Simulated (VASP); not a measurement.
A run of VASP 6.6.1:

The input INCAR:

```
PREC = Accurate
ENCUT = 600
EDIFF = 1E-6
ISMEAR = 0
SIGMA = 0.15
LREAL = F
LASPH = T
NELM = 120
ALGO = Normal
ISIF = 2
LWAVE = F
LCHARG = F
GGA = PE
NBANDS = 29
GGA_COMPAT = F
```

Contents of KPOINTS:

```
regular mesh
0
Gamma
  3 3 2
```

The input POSCAR:

```
Sb2TeO4
1.0
    5.7551311905      0.0000000034      0.0000000000
   -2.8775655982      4.9840898114      0.0000000000
    0.0000000000      0.0000000000      6.8139677895
Sb Te O
2 1 4
Direct
    0.3333333333      0.6666666667      0.0451284077
    0.6666666667      0.3333333333      0.0451284077
    0.0000000000      0.0000000000      0.9452811570
    0.3333333333      0.6666666667      0.7751590010
    0.6666666667      0.3333333333      0.7751590010
    0.3333333333      0.6666666667      0.3128933279
    0.6666666667      0.3333333333      0.3128933279
```

Potentials or basis: VASP PAW PBE potentials, release 64 (Sb, Te, O).

Run with:

```console
$ cat potpaw_PBE.64/Sb/POTCAR potpaw_PBE.64/Te/POTCAR potpaw_PBE.64/O/POTCAR > POTCAR
$ mpirun -np 1 vasp_std > vasp.out
```

Hardware: 1 thread of Intel(R) Xeon(R) Processor (Emerald Rapids) (shared host).

Task: How long does it take, and how much memory?

Result: Run time: 59 s on 1 thread of Intel(R) Xeon(R) Processor (Emerald Rapids), on a shared host, peak memory 0.36 GiB. Counts: scf iterations 18, k points 6.
